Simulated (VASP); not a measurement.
# Ru: single point with LDA

Crystal: Ru.

```
Ru
1.0
     2.70580    0.00000    0.00000
    -1.35290    2.34329    0.00000
     0.00000    0.00000    4.28190
Ru
2
Direct
  0.33333 0.66667 0.25000
  0.66667 0.33333 0.75000
```

- Program: VASP 6.6.1
- Task: single point
- Functional: LDA
- Potentials or basis: VASP PAW LDA potentials, release 64 (Ru_pv)
- Cutoff: 520 eV
- k mesh: 12 × 12 × 7, shifted
- Occupations: methfessel-paxton, width 0.05 eV
- Spin: no spin polarisation

```yaml
Pressure: -11.4 GPa
Band_gap_on_the_k_mesh: zero (bands 14 and 15 overlap by 3.07 eV)
```

Stress tensor (GPa, compression positive):
```
-10.77   0.00   0.00
  0.00 -10.77   0.00
  0.00   0.00 -12.78
```

Levels at points of the mesh, in eV from the Fermi level:
```
           k point  band 12  band 13  band 14  band 15  band 16  band 17
(0.04, 0.04, 0.00)    -2.03    -1.79    -1.58    -1.56    -0.16     1.25
```

Run time: 3.6 min on 1 thread of Intel(R) Xeon(R) 6975P-C (Granite Rapids), on a shared host, peak memory 0.69 GiB.

Caveat: the cell stands under tension.
